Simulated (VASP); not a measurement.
# Se (Im-3m) in VASP: single point with PBEsol

Aim: the single point of Se with PBEsol.

All numbers are computed with VASP 6.6.1; they aren't measurements. Logs are shortened: lines on timing, memory, paths and dates and some standing lists are left out, and cuts for length are marked.

## Step 1: The cell of the first run

It takes space group Im-3m (No. 229, cubic). The conventional cell has a = 3.379 Å, b = 3.379 Å, c = 3.379 Å, α = 90.00°, β = 90.00°, γ = 90.00°. Se (site symmetry m-3m) has 14 Se at 2.93 to 3.38 Å within 3.9 Å.

This isn't the form of Se at room conditions, which is trigonal, of chains.

## Step 2: Single point, PBEsol

Input file INCAR:

```
SYSTEM = Se
PREC = Accurate
ENCUT = 500
EDIFF = 1E-6
ISMEAR = -1
SIGMA = 0.05
LREAL = .False.
LASPH = .True.
NELM = 120
ALGO = Normal
ISIF = 2
LWAVE = .False.
LCHARG = .False.
GGA = PS
NBANDS = 9
GGA_COMPAT = .False.
```

Input file KPOINTS:

```
Automatic mesh
0
Gamma
  20 20 20
  0 0 0
```

Input file POSCAR:

```
Se
1.0
   -1.6893667627      1.6893667627      1.6893667627
    1.6893667627     -1.6893667627      1.6893667627
    1.6893667627      1.6893667627     -1.6893667627
Se
1
Direct
    0.0000000000      0.0000000000      0.0000000000
```

Potentials or basis: VASP PAW PBE potentials, release 64 (Se).

Command:

```bash
$ cat potpaw_PBE.64/Se/POTCAR > POTCAR
$ mpirun -np 1 vasp_std > vasp.out
```

OUTCAR:

```text
SYSTEM = Se
   PREC = Accurate
   ENCUT = 500
   EDIFF = 1E-6
   ISMEAR = -1
   LREAL = .False.
   LASPH = .True.
   NELM = 120
   ISIF = 2
   GGA = PS

 ion  position               nearest neighbor table
   1  0.000  0.000  0.000-

  LATTYP: Found a body centered cubic cell.
 ALAT       =     3.3787335254

  Lattice vectors:

 A1 = (  -1.6893667627,   1.6893667627,   1.6893667627)
 A2 = (   1.6893667627,  -1.6893667627,   1.6893667627)
 A3 = (   1.6893667627,   1.6893667627,  -1.6893667627)

Analysis of symmetry for initial positions (statically):
=====================================================================
 Subroutine PRICEL returns:
 Original cell was already a primitive cell.

 Routine SETGRP: Setting up the symmetry group for a
 body centered cubic supercell.

 Subroutine GETGRP returns: Found 48 space group operations
 (whereof 48 operations were pure point group operations)
 out of a pool of 48 trial point group operations.

The static configuration has the point symmetry O_h .

Analysis of symmetry for dynamics (positions and initial velocities):
=====================================================================
 Subroutine PRICEL returns:
 Original cell was already a primitive cell.

 Routine SETGRP: Setting up the symmetry group for a
 body centered cubic supercell.

 Subroutine GETGRP returns: Found 48 space group operations
 (whereof 48 operations were pure point group operations)
 out of a pool of 48 trial point group operations.

The dynamic configuration has the point symmetry O_h .

 Subroutine INISYM returns: Found 48 space group operations
 (whereof 48 operations are pure point group operations),
 and found     1 'primitive' translations

----------------------------------------------------------------------------------------

                                     Primitive cell

  volume of cell :      19.2855

  direct lattice vectors                    reciprocal lattice vectors
    -1.689366763  1.689366763  1.689366763     0.000000000  0.295968887  0.295968887
     1.689366763 -1.689366763  1.689366763     0.295968887  0.000000000  0.295968887
     1.689366763  1.689366763 -1.689366763     0.295968887  0.295968887  0.000000000

  length of vectors
     2.926069066  2.926069066  2.926069066     0.418563214  0.418563214  0.418563214

  position of ions in fractional coordinates (direct lattice)
     0.000000000  0.000000000  0.000000000

  ion indices of the primitive-cell ions
   primitive index   ion index
                 1           1

----------------------------------------------------------------------------------------

 KPOINTS: Automatic mesh

Automatic generation of k-mesh.
 Grid dimensions read from file:
 generate k-points for:   20   20   20

 Generating k-lattice:

  Cartesian coordinates                     Fractional coordinates (reciprocal lattice)
     0.000000000  0.014798444  0.014798444     0.050000000  0.000000000  0.000000000
     0.014798444  0.000000000  0.014798444     0.000000000  0.050000000  0.000000000
     0.014798444  0.014798444  0.000000000     0.000000000  0.000000000  0.050000000

  Length of vectors
     0.020928161  0.020928161  0.020928161

  Shift w.r.t. Gamma in fractional coordinates (k-lattice)
     0.000000000  0.000000000  0.000000000

 Subroutine IBZKPT returns following result:
 ===========================================

 Found    256 irreducible k-points:

 Following reciprocal coordinates:
            Coordinates               Weight
  0.000000  0.000000  0.000000      1.000000
  0.050000  0.000000  0.000000     12.000000
  0.100000  0.000000  0.000000     12.000000
  0.150000  0.000000  0.000000     12.000000
  0.200000  0.000000  0.000000     12.000000
  0.250000  0.000000  0.000000     12.000000
[... 16 lines left out ...]
  0.200000  0.100000  0.000000     48.000000
  0.250000  0.100000  0.000000     48.000000
 [... further k-points ...]
   k-points           NKPTS =    256   k-points in BZ     NKDIM =    256   number of bands    NBANDS=      9
   number of dos      NEDOS =    301   number of ions     NIONS =      1
   total plane-waves  NPLWV =  13824
   dimension x,y,z NGX =    24 NGY =   24 NGZ =   24
   dimension x,y,z NGXF=    48 NGYF=   48 NGZF=   48
   ions per type =               1
   NGX,Y,Z   is equivalent  to a cutoff of  13.64, 13.64, 13.64 a.u.
   NGXF,Y,Z  is equivalent  to a cutoff of  27.27, 27.27, 27.27 a.u.
 SYSTEM =  Se
   PREC   = accura    normal or accurate (medium, high low for compatibility)
   ISTART =      0    job   : 0-new  1-cont  2-samecut
   ICHARG =      2    charge: 1-file 2-atom 10-const
   ISPIN  =      1    spin polarized calculation?
   LNONCOLLINEAR =      F non collinear calculations
   LSORBIT =      F    spin-orbit coupling
   LASPH  =      T    aspherical Exc in radial PAW
   ENCUT  =  500.0 eV  36.75 Ry    6.06 a.u.   5.33  5.33  5.33*2*pi/ulx,y,z
   NELM   =    120;   NELMIN=  2; NELMDL= -5     # of ELM steps
   EDIFF  = 0.1E-05   stopping-criterion for ELM
   LREAL  =      F    real-space projection
   EDIFFG = 0.1E-04   stopping-criterion for IOM
   NSW    =      0    number of steps for IOM
   IBRION =     -1    ionic relax: 0-MD 1-quasi-New 2-CG
   NFREE  =      0    steps in history (QN), initial steepest desc. (CG)
   ISIF   =      2    stress and relaxation
   ISYM   =      2    0-nonsym 1-usesym 2-fastsym
   POTIM  = 0.5000    time-step for ionic-motion
   TEBEG  =    0.0;   TEEND  =   0.0 temperature during run
   PSTRESS=    0.0 pullay stress
   NELECT =       6.0000    total number of electrons
   NUPDOWN=      -1.0000    fix difference up-down
   EMIN   =  10.00;   EMAX   =-10.00  energy-range for DOS
   EFERMI =   0.00;   METHOD = LEGACY
   ISMEAR =    -1;   SIGMA  =   0.05  broadening in eV -4-tet -1-fermi 0-gaus
   EFERMI_NEDOS =   21; number of points for ismear=-14 and -15
   IALGO  =     38    algorithm
   IMIX   =      4    mixing-type and parameters
     AMIX     =   0.40;   BMIX     =  1.00
     AMIX_MAG =   1.60;   BMIX_MAG =  1.00
  volume/ion in A,a.u.               =      19.29       130.15
  Fermi-wavevector in a.u.,A,eV,Ry     =   1.109297  2.096268 16.742521  1.230541
  Thomas-Fermi vector in A             =   2.245835
   LORBIT       =      0    0 simple, 1 ext, 2 COOP (PROOUT), +10 PAW based schemes
   GGA     = PS    functional components
   LHFCALC =     F    Hartree Fock is set to
   AEXX    =    0.0000 exact exchange contribution
   IVDW    =     0    specifies the selected vdW correction
   LEPSILON=     F    determine dielectric tensor
   LRPA    =     F    only Hartree local field effects (RPA)
 non-spin polarized calculation
  energy-cutoff  :      500.00
  volume of cell :       19.29
 maximum number of plane-waves:       500
 NGX is ok and might be reduce to    24

 number of electron       6.0000001 magnetization

 Free energy of the ion-electron system (eV)
  ---------------------------------------------------
  ext. energy  EPLUGINS =         0.00000000
  ---------------------------------------------------
  free energy    TOTEN  =        -3.39820666 eV

  energy without entropy =       -3.39316238  energy(sigma->0) =       -3.39568452

 E-fermi :   6.0359     XC(G=0): -10.9628

 val. band max:        6.0321642426   @ k =   0.4000   0.0500   0.0000
 cond. band min:       6.0449311483   @ k =  -0.4500  -0.4500   0.2000
 fundamental gap:      0.0127669057
 Fermi energy:         6.0359216722

 k-point     1 :       0.0000    0.0000    0.0000
  band No.  band energies     occupation
      1     -10.5672      2.00000
      2       9.3067      0.00000
      3       9.3067      0.00000
      4       9.3067      0.00000
      5      17.7884      0.00000
      6      18.5677      0.00000
      7      18.5677      0.00000
      8      18.5677      0.00000
      9      21.6013      0.00000

 k-point     2 :       0.0500    0.0000    0.0000
  band No.  band energies     occupation
      1     -10.5111      2.00000
      2       8.9378      0.00000
      3       9.1813      0.00000
      4       9.2839      0.00000
      5      17.9718      0.00000
      6      18.3103      0.00000
      7      18.5395      0.00000
      8      18.8113      0.00000
      9      20.9189      0.00000

 k-point     3 :       0.1000    0.0000    0.0000
  band No.  band energies     occupation
      1     -10.3435      2.00000
      2       7.9812      0.00000
      3       8.8445      0.00000
      4       9.2173      0.00000
      5      17.5299      0.00000
      6      17.7121      0.00000
      7      19.1724      0.00000
      8      19.5031      0.00000
      9      20.5018      0.00000

 k-point     4 :       0.1500    0.0000    0.0000
  band No.  band energies     occupation
      1     -10.0671      2.00000
      2       6.6974      0.00000
      3       8.3821      0.00000
      4       9.1122      0.00000
      5      16.5959      0.00000
      6      17.0132      0.00000
      7      19.9470      0.00000
      8      20.5565      0.00000
      9      20.7156      0.00000

 k-point     5 :       0.2000    0.0000    0.0000
  band No.  band energies     occupation
      1      -9.6869      2.00000
      2       5.2727      2.00000
      3       7.8765      0.00000
      4       8.9777      0.00000
      5      15.6485      0.00000
      6      16.3352      0.00000
      7      20.4235      0.00000
      8      20.6601      0.00000
      9      21.8877      0.00000

 k-point     6 :       0.2500    0.0000    0.0000
  band No.  band energies     occupation
      1      -9.2119      2.00000
      2       3.8197      2.00000
      3       7.3871      0.00000
      4       8.8270      0.00000
      5      14.8170      0.00000
      6      15.7297      0.00000
      7      20.8085      0.00000
      8      20.9365      0.00000
      9      23.4427      0.00000
[... 169 lines left out ...]
 k-point    21 :       0.1000    0.1000    0.0000
  band No.  band energies     occupation
      1      -9.9030      2.00000
      2       6.1879      0.09135
      3       8.1149      0.00000
      4       8.7759      0.00000
      5      16.6347      0.00000
      6      17.0736      0.00000
      7      19.1885      0.00000
      8      19.8209      0.00000
      9      21.9928      0.00000

 k-point    22 :       0.1500    0.1000   -0.0000
  band No.  band energies     occupation
      1      -9.5262      2.00000
      2       4.9971      2.00000
      3       7.4607      0.00000
      4       8.5595      0.00000
      5      15.9992      0.00000
      6      16.6433      0.00000
      7      19.5012      0.00000
      8      20.3295      0.00000
      9      22.5068      0.00000

 k-point    23 :       0.2000    0.1000    0.0000
  band No.  band energies     occupation
      1      -9.0560      2.00000
      2       3.7148      2.00000
      3       6.8184      0.00000
      4       8.3540      0.00000
      5      15.3394      0.00000
      6      16.2848      0.00000
      7      19.6121      0.00000
      8      21.5874      0.00000
      9      23.0204      0.00000

 k-point    24 :       0.2500    0.1000    0.0000
  band No.  band energies     occupation
      1      -8.5093      2.00000
      2       2.4229      2.00000
      3       6.2666      0.01965
      4       8.1584      0.00000
      5      14.7574      0.00000
      6      15.9917      0.00000
      7      19.8672      0.00000
      8      23.0522      0.00000
      9      23.6242      0.00000

 [... further k-points ...]

------------------------ aborting loop because EDIFF is reached ----------------------------------------

  FORCE on cell =-STRESS in cart. coord.  units (eV):
  Direction    XX          YY          ZZ          XY          YZ          ZX
  --------------------------------------------------------------------------------------
  -------------------------------------------------------------------------------------
  Total        0.0078597      0.0078597      0.0078597     -0.0000000      0.0000000     -0.0000000
  in kB        0.6529576      0.6529576      0.6529576     -0.0000000      0.0000000     -0.0000000
  external PRESSURE =       0.6529576 kB  Pullay stress =       0.0000000 kB

 VOLUME and BASIS-vectors are now :
 -----------------------------------------------------------------------------
  energy-cutoff  :      500.00
  volume of cell :       19.29
      direct lattice vectors                 reciprocal lattice vectors
    -1.689366763  1.689366763  1.689366763     0.000000000  0.295968887  0.295968887
     1.689366763 -1.689366763  1.689366763     0.295968887  0.000000000  0.295968887
     1.689366763  1.689366763 -1.689366763     0.295968887  0.295968887  0.000000000

 POSITION                                       TOTAL-FORCE (eV/Angst)
 -----------------------------------------------------------------------------------
      0.00000      0.00000      0.00000         0.000000      0.000000      0.000000
 -----------------------------------------------------------------------------------
    total drift:                                0.000000      0.000000      0.000000

  FREE ENERGIE OF THE ION-ELECTRON SYSTEM (eV)
  ---------------------------------------------------
  free  energy   TOTEN  =        -3.3982066577 eV

  energy  without entropy=       -3.3931623848  energy(sigma->0) =       -3.39568452
```

It took 26 s on 1 thread of Intel Xeon 8481C, shared host; peak memory 0.17 GiB.

Results:

```
Free energy            : -3.3982 eV
Pressure               : 0.1 GPa
Band gap on the k mesh : zero (bands 3 and 4 overlap by 7.31 eV)
```

Caveat: the PAW data sets were made with another functional, which shifts forces and pressure a little.
